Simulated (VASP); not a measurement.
# GaAs (zincblende type): single point with LDA

The system is GaAs (zincblende type).

```
Ga As
1.0
     0.00000    2.51114    2.51114
     2.51114    0.00000    2.51114
     2.51114    2.51114    0.00000
Ga As
1 1
Direct
  0.00000 0.00000 0.00000
  0.25000 0.25000 0.25000
```

```yaml
Program: VASP 6.6.1
Task: single point
Functional: LDA
Potentials_or_basis: VASP PAW LDA potentials, release 64 (Ga_d, As)
Cutoff: 500 eV
k_mesh: 13 × 13 × 13
Occupations: fermi-dirac, width 0.08 eV
Spin: no spin polarisation
```

| Item | Value |
| --- | --- |
| Pressure | 52.4 GPa |
| Band gap on the k mesh | 0.47 eV (least direct gap 3.23 eV) |

Levels at points of the mesh, in eV from the valence-band top:
| k point | band 5 | band 6 | band 7 | band 8 | band 9 | band 10 | band 11 | band 12 | band 13 | band 14 |
| --- | --- | --- | --- | --- | --- | --- | --- | --- | --- | --- |
| (0.00, 0.00, 0.00) | -15.91 | -15.91 | 0.00 | 0.00 | 0.00 | 3.23 | 3.60 | 3.60 | 3.60 | 8.54 |

Wall time 32 s on 1 thread of Intel Xeon 8481C (shared host), peak memory 0.17 GiB.

Caveat: the cell stands under pressure; semilocal functionals underestimate gaps, and a narrow one can read as zero; an odd mesh through Γ misses points on the zone boundary, where band edges can lie.
